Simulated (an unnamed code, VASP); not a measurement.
## Ti2TeS: VASP beside the unnamed code

```xyz
8
Lattice="3.4513 0.0000 0.0000 0.0001 5.9745 0.0001 -0.0001 -0.0001 6.9601" Properties=species:S:1:pos:R:3 pbc="T T T"
Ti    3.4508   -0.0026    4.9992
Ti    1.7258    2.9916    4.9984
Ti    3.4508    0.0039    1.9618
Ti    1.7261    2.9842    1.9611
Te    3.4517    1.9911   -0.0017
Te    1.7256    4.9785    0.0019
S     1.7254    0.9948    3.4818
S     3.4514    3.9818    3.4784
```

Change from the starting cell: cell x2, atoms moved at random (sigma 0.1 Å) and cell strained at random (1.5 %), then relaxed without symmetry.

Alike in both runs: functional PBE; k mesh 6 × 4 × 4; occupations gaussian, width 0.2 eV; no spin polarisation.

The unnamed code relaxed the structure, and its values are those at the end. VASP's run is a single point on that final structure, the one shown.

|  | VASP | unnamed code |
| --- | --- | --- |
| version | VASP 6.6.1 | unnamed code |
| potentials or method | VASP PAW PBE potentials, release 64 (Ti_sv, Te, S), cutoff 520 eV | scalar-relativistic, plane waves, PAW |
| valence electrons in the cell | 72 | 92 |

|  | VASP | unnamed code | unnamed code less VASP |
| --- | --- | --- | --- |
| gap on the k mesh at the Fermi level (eV) | none | none | - |
| pressure (GPa) | 0.0 | 0.0 | -0.03 |

A gap of «none» marks a metal or a gap that the smearing closes. VASP's potentials hold 72 valence electrons a cell and the unnamed code's 92, so a difference there can come from the potentials and not from the codes.

Neither program's run includes spin-orbit coupling.

Time and hardware:

- unnamed code: 130 s of wall time on 1 thread of an Intel Xeon 6975P-C (Granite Rapids), started by `dft run input.yaml --threads 1 --pin off --max-ram 2560MiB --backend cpu --events-out ev --progress --plain --runs-dir out`.

Each time is that of a single run on a shared host, so it is rough. The unnamed code's time covers its whole relaxation, of 6 steps. The unnamed code was a development build.
